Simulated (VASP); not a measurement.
# LiCl3 (P6_3/mmc) in VASP: notebook

Runs on LiCl3. Level: PBE. Tasks: single point.

Everything below comes from runs of VASP 6.6.1. Logs are shortened: lines on timing, memory, paths and dates and some standing lists are left out, and cuts for length are marked.

### 1 The cell of the first run

Symmetry: P6_3/mmc, No. 194, hexagonal system. The conventional cell has a = 6.400 Å, b = 6.400 Å, c = 5.137 Å, α = 90.00°, β = 90.00°, γ = 120.00°. Li (site symmetry -6m2) has 12 Cl at 3.16 to 3.20 Å within 4.2 Å. Cl (site symmetry mm2) has 4 Li at 3.16 to 3.20 Å and 8 Cl at 3.17 to 3.21 Å within 4.2 Å.

### 2 Single point, PBE

The input, INCAR:

```
  PREC = Accurate
  ENCUT = 520
  EDIFF = 1E-6
  ISMEAR = 0
  SIGMA = 0.1
  LREAL = F
  LASPH = T
  NELM = 80
  ALGO = Normal
  ISIF = 2
  LWAVE = F
  LCHARG = F
  GGA = PE
  NBANDS = 34
```

The input, KPOINTS:

```
Automatic mesh
0
Gamma
  3 3 4
```

The input, POSCAR:

```
LiCl3
1.0
    6.3997562078      0.0000000000      0.0000000000
   -3.1998781039      5.5423514540      0.0000000000
    0.0000000000      0.0000000000      5.1367917900
Li Cl
2 6
Direct
    0.3333333333      0.6666666667      0.2500000000
    0.6666666667      0.3333333333      0.7500000000
    0.8330000000      0.6660000000      0.2500000000
    0.1670000000      0.8330000000      0.7500000000
    0.3340000000      0.1670000000      0.2500000000
    0.1670000000      0.3340000000      0.7500000000
    0.8330000000      0.1670000000      0.2500000000
    0.6660000000      0.8330000000      0.7500000000
```

Potentials or basis: VASP PAW PBE potentials, release 64 (Li_sv, Cl).

Launch:

```sh
$ cat potpaw_PBE.64/Li_sv/POTCAR potpaw_PBE.64/Cl/POTCAR > POTCAR
$ mpirun -np 1 vasp_std > vasp.out
```

OUTCAR:

```text
PREC = Accurate
   ENCUT = 520
   EDIFF = 1E-6
   ISMEAR = 0
   LREAL = F
   LASPH = T
   NELM = 80
   ISIF = 2
   GGA = PE

 ion  position               nearest neighbor table
   1  0.333  0.667  0.250-
   2  0.667  0.333  0.750-
   3  0.833  0.666  0.250-
   4  0.167  0.833  0.750-
   5  0.334  0.167  0.250-
   6  0.167  0.334  0.750-
   7  0.833  0.167  0.250-
   8  0.666  0.833  0.750-

  LATTYP: Found a hexagonal cell.
 ALAT       =     6.3997562078
 C/A-ratio  =     0.8026542923

  Lattice vectors:

 A1 = (   6.3997562078,   0.0000000000,   0.0000000000)
 A2 = (  -3.1998781039,   5.5423514540,   0.0000000000)
 A3 = (   0.0000000000,   0.0000000000,   5.1367917900)

Analysis of symmetry for initial positions (statically):
=====================================================================
 Subroutine PRICEL returns:
 Original cell was already a primitive cell.

 Routine SETGRP: Setting up the symmetry group for a
 hexagonal supercell.

 Subroutine GETGRP returns: Found 24 space group operations
 (whereof 12 operations were pure point group operations)
 out of a pool of 24 trial point group operations.

The static configuration has the point symmetry D_3d.
 The point group associated with its full space group is D_6h.

Analysis of symmetry for dynamics (positions and initial velocities):
=====================================================================
 Subroutine PRICEL returns:
 Original cell was already a primitive cell.

 Routine SETGRP: Setting up the symmetry group for a
 hexagonal supercell.

 Subroutine GETGRP returns: Found 24 space group operations
 (whereof 12 operations were pure point group operations)
 out of a pool of 24 trial point group operations.

The dynamic configuration has the point symmetry D_3d.
 The point group associated with its full space group is D_6h.

 Subroutine INISYM returns: Found 24 space group operations
 (whereof 12 operations are pure point group operations),
 and found     1 'primitive' translations

----------------------------------------------------------------------------------------

                                     Primitive cell

  volume of cell :     182.2005

  direct lattice vectors                    reciprocal lattice vectors
     6.399756208  0.000000000  0.000000000     0.156255952  0.090214416  0.000000000
    -3.199878104  5.542351454  0.000000000     0.000000000  0.180428832  0.000000000
     0.000000000  0.000000000  5.136791790     0.000000000  0.000000000  0.194674038

  length of vectors
     6.399756208  6.399756208  5.136791790     0.180428832  0.180428832  0.194674038

  position of ions in fractional coordinates (direct lattice)
     0.333333333  0.666666667  0.250000000
     0.666666667  0.333333333  0.750000000
     0.833000000  0.666000000  0.250000000
     0.167000000  0.833000000  0.750000000
     0.334000000  0.167000000  0.250000000
     0.167000000  0.334000000  0.750000000
     0.833000000  0.167000000  0.250000000
     0.666000000  0.833000000  0.750000000

  ion indices of the primitive-cell ions
   primitive index   ion index
                 1           1
                 2           2
                 3           3
                 4           4
                 5           5
                 6           6
                 7           7
                 8           8

----------------------------------------------------------------------------------------

 KPOINTS: Automatic mesh

Automatic generation of k-mesh.
 Grid dimensions read from file:
 generate k-points for:    3    3    4

 Generating k-lattice:

  Cartesian coordinates                     Fractional coordinates (reciprocal lattice)
     0.052085317  0.030071472  0.000000000     0.333333333  0.000000000  0.000000000
     0.000000000  0.060142944  0.000000000     0.000000000  0.333333333  0.000000000
     0.000000000  0.000000000  0.048668509     0.000000000  0.000000000  0.250000000

  Length of vectors
     0.060142944  0.060142944  0.048668509

  Shift w.r.t. Gamma in fractional coordinates (k-lattice)
     0.000000000  0.000000000  0.000000000

 Subroutine IBZKPT returns following result:
 ===========================================

 Found      9 irreducible k-points:

 Following reciprocal coordinates:
            Coordinates               Weight
  0.000000  0.000000  0.000000      1.000000
  0.333333  0.000000  0.000000      6.000000
  0.333333  0.333333  0.000000      2.000000
  0.000000  0.000000  0.250000      2.000000
  0.333333  0.000000  0.250000     12.000000
  0.333333  0.333333  0.250000      4.000000
  0.000000  0.000000  0.500000      1.000000
  0.333333  0.000000  0.500000      6.000000
  0.333333  0.333333  0.500000      2.000000
   k-points           NKPTS =      9   k-points in BZ     NKDIM =      9   number of bands    NBANDS=     34
   number of dos      NEDOS =    301   number of ions     NIONS =      8
   total plane-waves  NPLWV =  92160
   dimension x,y,z NGX =    48 NGY =   48 NGZ =   40
   dimension x,y,z NGXF=    96 NGYF=   96 NGZF=   80
   ions per type =               2   6
   NGX,Y,Z   is equivalent  to a cutoff of  12.47, 12.47, 12.95 a.u.
   NGXF,Y,Z  is equivalent  to a cutoff of  24.94, 24.94, 25.89 a.u.
 SYSTEM =  unknown system
   PREC   = accura    normal or accurate (medium, high low for compatibility)
   ISTART =      0    job   : 0-new  1-cont  2-samecut
   ICHARG =      2    charge: 1-file 2-atom 10-const
   ISPIN  =      1    spin polarized calculation?
   LNONCOLLINEAR =      F non collinear calculations
   LSORBIT =      F    spin-orbit coupling
   LASPH  =      T    aspherical Exc in radial PAW
   ENCUT  =  520.0 eV  38.22 Ry    6.18 a.u.  11.90 11.90  9.55*2*pi/ulx,y,z
   NELM   =     80;   NELMIN=  2; NELMDL= -5     # of ELM steps
   EDIFF  = 0.1E-05   stopping-criterion for ELM
   LREAL  =      F    real-space projection
   EDIFFG = 0.1E-04   stopping-criterion for IOM
   NSW    =      0    number of steps for IOM
   IBRION =     -1    ionic relax: 0-MD 1-quasi-New 2-CG
   NFREE  =      0    steps in history (QN), initial steepest desc. (CG)
   ISIF   =      2    stress and relaxation
   ISYM   =      2    0-nonsym 1-usesym 2-fastsym
   POTIM  = 0.5000    time-step for ionic-motion
   TEBEG  =    0.0;   TEEND  =   0.0 temperature during run
   PSTRESS=    0.0 pullay stress
   NELECT =      48.0000    total number of electrons
   NUPDOWN=      -1.0000    fix difference up-down
   EMIN   =  10.00;   EMAX   =-10.00  energy-range for DOS
   EFERMI =   0.00;   METHOD = LEGACY
   ISMEAR =     0;   SIGMA  =   0.10  broadening in eV -4-tet -1-fermi 0-gaus
   EFERMI_NEDOS =   21; number of points for ismear=-14 and -15
   IALGO  =     38    algorithm
   IMIX   =      4    mixing-type and parameters
     AMIX     =   0.40;   BMIX     =  1.00
     AMIX_MAG =   1.60;   BMIX_MAG =  1.00
  volume/ion in A,a.u.               =      22.78       153.69
  Fermi-wavevector in a.u.,A,eV,Ry     =   1.049475  1.983220 14.985426  1.101398
  Thomas-Fermi vector in A             =   2.184439
   LORBIT       =      0    0 simple, 1 ext, 2 COOP (PROOUT), +10 PAW based schemes
   GGA     = PE    functional components
   LHFCALC =     F    Hartree Fock is set to
   AEXX    =    0.0000 exact exchange contribution
   IVDW    =     0    specifies the selected vdW correction
   LEPSILON=     F    determine dielectric tensor
   LRPA    =     F    only Hartree local field effects (RPA)
 non-spin polarized calculation
 Gauss-broadening in eV      SIGMA  =   0.10
  energy-cutoff  :      520.00
  volume of cell :      182.20
 maximum number of plane-waves:      4933
 NGX is ok and might be reduce to    48

 number of electron      48.0000020 magnetization

 Free energy of the ion-electron system (eV)
  ---------------------------------------------------
  ext. energy  EPLUGINS =         0.00000000
  ---------------------------------------------------
  free energy    TOTEN  =       -16.84631224 eV

  energy without entropy =      -16.78119329  energy(sigma->0) =      -16.81375276

 E-fermi :   0.4245     XC(G=0):  -8.3572

 val. band max:        0.4163555271   @ k =   0.3333   0.3333   0.5000
 cond. band min:       0.4458051326   @ k =   0.0000   0.0000   0.2500
 fundamental gap:      0.0294496054
 Fermi energy:         0.4244957732

 k-point     1 :       0.0000    0.0000    0.0000
  band No.  band energies     occupation
      1     -45.3523      2.00000
      2     -45.3522      2.00000
      3     -13.9632      2.00000
      4     -12.9670      2.00000
      5     -12.9670      2.00000
      6     -12.9127      2.00000
[... 26 lines left out ...]
     33       9.6579      0.00000
     34       9.6719      0.00000

 k-point     2 :       0.3333    0.0000    0.0000
  band No.  band energies     occupation
      1     -45.3523      2.00000
      2     -45.3522      2.00000
      3     -13.7814      2.00000
      4     -13.2375      2.00000
      5     -12.9956      2.00000
      6     -12.8388      2.00000
[... 26 lines left out ...]
     33       8.8537      0.00000
     34       9.2515      0.00000

 k-point     3 :       0.3333    0.3333    0.0000
  band No.  band energies     occupation
      1     -45.3522      2.00000
      2     -45.3522      2.00000
      3     -13.6024      2.00000
      4     -13.2810      2.00000
      5     -13.2810      2.00000
      6     -12.5871      2.00000
[... 26 lines left out ...]
     33       8.5701      0.00000
     34       8.5701      0.00000
[... 149 lines left out ...]
 k-point     8 :       0.3333    0.0000    0.5000
  band No.  band energies     occupation
      1     -45.3522      2.00000
      2     -45.3522      2.00000
      3     -13.3351      2.00000
      4     -13.3351      2.00000
      5     -12.9025      2.00000
      6     -12.9025      2.00000
[... 26 lines left out ...]
     33       9.0982      0.00000
     34       9.0982      0.00000

 k-point     9 :       0.3333    0.3333    0.5000
  band No.  band energies     occupation
      1     -45.3522      2.00000
      2     -45.3522      2.00000
      3     -13.1410      2.00000
      4     -13.1410      2.00000
      5     -13.1120      2.00000
      6     -13.1120      2.00000
[... 26 lines left out ...]
     33       8.7977      0.00000
     34       8.7977      0.00000

------------------------ aborting loop because EDIFF is reached ----------------------------------------

  FORCE on cell =-STRESS in cart. coord.  units (eV):
  Direction    XX          YY          ZZ          XY          YZ          ZX
  --------------------------------------------------------------------------------------
  -------------------------------------------------------------------------------------
  Total       -3.0698294     -3.0698294      0.6414644      0.0000000     -0.0000000      0.0000000
  in kB      -26.9945052    -26.9945052      5.6407085      0.0000000     -0.0000000      0.0000000
  external PRESSURE =     -16.1161007 kB  Pullay stress =       0.0000000 kB

 VOLUME and BASIS-vectors are now :
 -----------------------------------------------------------------------------
  energy-cutoff  :      520.00
  volume of cell :      182.20
      direct lattice vectors                 reciprocal lattice vectors
     6.399756208  0.000000000  0.000000000     0.156255952  0.090214416  0.000000000
    -3.199878104  5.542351454  0.000000000     0.000000000  0.180428832  0.000000000
     0.000000000  0.000000000  5.136791790     0.000000000  0.000000000  0.194674038

 POSITION                                       TOTAL-FORCE (eV/Angst)
 -----------------------------------------------------------------------------------
     -0.00000      3.69490      1.28420         0.000000     -0.000000      0.000000
      3.19988      1.84745      3.85259        -0.000000      0.000000      0.000000
      3.19988      3.69121      1.28420         0.000000     -0.393799      0.000000
     -1.59674      4.61678      3.85259         0.341040     -0.196899     -0.000000
      1.60314      0.92557      1.28420         0.341040      0.196899      0.000000
      0.00000      1.85115      3.85259         0.000000      0.393799     -0.000000
      4.79662      0.92557      1.28420        -0.341040      0.196899      0.000000
      1.59674      4.61678      3.85259        -0.341040     -0.196899      0.000000
 -----------------------------------------------------------------------------------
    total drift:                               -0.000001      0.000000     -0.000000

  FREE ENERGIE OF THE ION-ELECTRON SYSTEM (eV)
  ---------------------------------------------------
  free  energy   TOTEN  =       -16.8463122390 eV

  energy  without entropy=      -16.7811932856  energy(sigma->0) =      -16.81375276
```

Wall time 94 s (1 thread of Intel Xeon 8259CL, shared host); peak memory 0.29 GiB.

What came out:

```yaml
Free_energy: -16.8463 eV
Largest_force: 0.394 eV/Å
Band_gap_on_the_k_mesh: zero (bands 24 and 25 overlap by 0.55 eV)
```

Forces on the atoms (eV/Å):
```
Li   0.000  0.000  0.000
Li   0.000  0.000  0.000
Cl   0.000 -0.394  0.000
Cl   0.341 -0.197  0.000
Cl   0.341  0.197  0.000
Cl   0.000  0.394  0.000
Cl  -0.341  0.197  0.000
Cl  -0.341 -0.197  0.000
```

Levels at points of the mesh, in eV from the Fermi level:
```csv
k point,band 20,band 21,band 22,band 23,band 24,band 25,band 26,band 27,band 28,band 29
"(0.00, 0.00, 0.00)",-0.51,-0.15,0.07,0.07,0.21,0.21,0.22,5.14,5.68,6.84
"(0.00, 0.00, 0.50)",-0.36,-0.36,-0.36,0.14,0.14,0.14,0.14,5.65,5.65,8.15
```

Caveat: the k points lie up to 0.38 Å⁻¹ apart, too coarse for converged energies and pressures of a metal; the cutoff is under 1.25 times the usual one of these potentials, so pressure, stress and relaxed cells hold a basis-set (Pulay) error.

### 3 Single point, PBE

This run uses another cell than the first one, of 25.35 Å³/atom.

INCAR: that of step 2 with these lines changed.

```diff
@@ -2,3 +2,3 @@
   ENCUT = 520
-  EDIFF = 1E-6
+  EDIFF = 1E-7
   ISMEAR = 0
@@ -7,3 +7,3 @@
   LASPH = T
-  NELM = 80
+  NELM = 100
   ALGO = Normal
```

The input, KPOINTS:

```
regular mesh
0
Gamma
  6 6 8
```

The input, POSCAR:

```
LiCl3
1.0
    5.5973397624      0.0000000000      0.0000000000
   -2.7986698812      4.8474384278      0.0000000000
    0.0000000000      0.0000000000      7.4752106913
Li Cl
2 6
Direct
    0.3333333333      0.6666666667      0.2500000000
    0.6666666667      0.3333333333      0.7500000000
    0.8333119137      0.6666238273      0.2500000000
    0.1666880863      0.8333119137      0.7500000000
    0.3333761727      0.1666880863      0.2500000000
    0.1666880863      0.3333761727      0.7500000000
    0.8333119137      0.1666880863      0.2500000000
    0.6666238273      0.8333119137      0.7500000000
```

Potentials or basis: VASP PAW PBE potentials, release 64 (Li_sv, Cl).

Launch:

```sh
$ cat potpaw_PBE.64/Li_sv/POTCAR potpaw_PBE.64/Cl/POTCAR > POTCAR
$ mpirun -np 1 vasp_std > vasp.out
```

Run time: 8.4 min. Hardware: 1 thread of Intel Xeon 8259CL, shared host; peak memory 0.39 GiB.

Results (log left out):

```
Free energy            : -18.4141 eV
Band gap on the k mesh : zero (bands 24 and 25 overlap by 1.07 eV)
```

Levels at points of the mesh, in eV from the Fermi level:
```tsv
k point	band 22	band 23	band 24	band 25	band 26	band 27
(0.00, 0.00, 0.00)	-0.17	0.57	0.57	0.59	0.59	3.83
(0.50, 0.00, 0.00)	-1.85	-1.79	-1.23	0.41	0.44	5.78
(0.00, 0.00, 0.50)	-0.21	0.58	0.58	0.58	0.58	4.57
(0.50, 0.00, 0.50)	-2.15	-1.48	-1.48	0.43	0.43	5.64
```

Caveat: the cutoff is under 1.25 times the usual one of these potentials, so pressure, stress and relaxed cells hold a basis-set (Pulay) error.

### 4 Single point, PBE

This run uses another cell than the first one, of 25.27 Å³/atom.

The input, INCAR:

```
SYSTEM = LiCl3
  PREC = Accurate
  ENCUT = 520
  EDIFF = 1E-6
  ISMEAR = 0
  SIGMA = 0.1
  LREAL = .FALSE.
  LASPH = .TRUE.
  NELM = 80
  ALGO = Normal
  ISIF = 2
  LWAVE = .FALSE.
  LCHARG = .TRUE.
  GGA = PE
  LELF = .TRUE.
  LVHAR = .TRUE.
  NBANDS = 34
```

The input, KPOINTS:

```
regular mesh
0
G
  12 12 6
  0 0 0
```

The input, POSCAR:

```
LiCl3
1.0
    5.5843863875      0.0000000000      0.0000000000
   -2.7921931937      4.8362204761      0.0000000000
    0.0000000000      0.0000000000      7.4868221282
Li Cl
2 6
Direct
    0.3333333333      0.6666666667      0.2500000000
    0.6666666667      0.3333333333      0.7500000000
    0.8333053010      0.6666106019      0.2500000000
    0.1666946990      0.8333053010      0.7500000000
    0.3333893981      0.1666946990      0.2500000000
    0.1666946990      0.3333893981      0.7500000000
    0.8333053010      0.1666946990      0.2500000000
    0.6666106019      0.8333053010      0.7500000000
```

Launch:

```sh
$ cat potpaw_PBE.64/Li_sv/POTCAR potpaw_PBE.64/Cl/POTCAR > POTCAR
$ mpirun -np 1 vasp_std > vasp.out
```

It took 16 min on 1 thread of Intel Xeon 8259CL, shared host; peak memory 0.53 GiB.

Results (log left out):

* Free energy: -18.4753 eV
* Band gap on the k mesh: zero (bands 24 and 25 overlap by 1.08 eV)

Levels at points of the mesh, in eV from the Fermi level:
| k point | band 22 | band 23 | band 24 | band 25 | band 26 | band 27 |
| --- | --- | --- | --- | --- | --- | --- |
| (0.00, 0.00, 0.00) | -0.09 | 0.67 | 0.67 | 0.69 | 0.69 | 3.89 |
| (0.50, 0.00, 0.00) | -1.79 | -1.72 | -1.16 | 0.51 | 0.53 | 5.86 |
| (0.00, 0.00, 0.50) | -0.13 | 0.68 | 0.68 | 0.68 | 0.68 | 4.64 |
| (0.50, 0.00, 0.50) | -2.09 | -1.42 | -1.42 | 0.52 | 0.52 | 5.70 |

Caveat: the cutoff is under 1.25 times the usual one of these potentials, so pressure, stress and relaxed cells hold a basis-set (Pulay) error.

### 5 Summary

```tsv
cell	k mesh	gap on the mesh (eV)
a = 6.400, b = 6.400, c = 5.137 Å, angles 90.0, 90.0, 120.0°, 8 atoms, atomic positions A	3 × 3 × 4	none
a = 5.597, b = 5.597, c = 7.475 Å, angles 90.0, 90.0, 120.0°, 8 atoms, atomic positions B	6 × 6 × 8	none
a = 5.584, b = 5.584, c = 7.487 Å, angles 90.0, 90.0, 120.0°, 8 atoms, atomic positions B	12 × 12 × 6	none
```

Alike in all rows: task single point; level PBE; potentials or basis VASP PAW PBE potentials, release 64 (Li_sv, Cl); no spin polarisation; cutoff (eV) 520; smearing gaussian 0.1 eV.

Caveats: some runs use coarse meshes; the cutoff is under 1.25 times the usual one of these potentials, so pressure, stress and relaxed cells hold a basis-set (Pulay) error.

Absolute energies hang on the potentials; compare differences alone.

The gap in the log of VASP goes by the Fermi energy; the results here count the filled bands.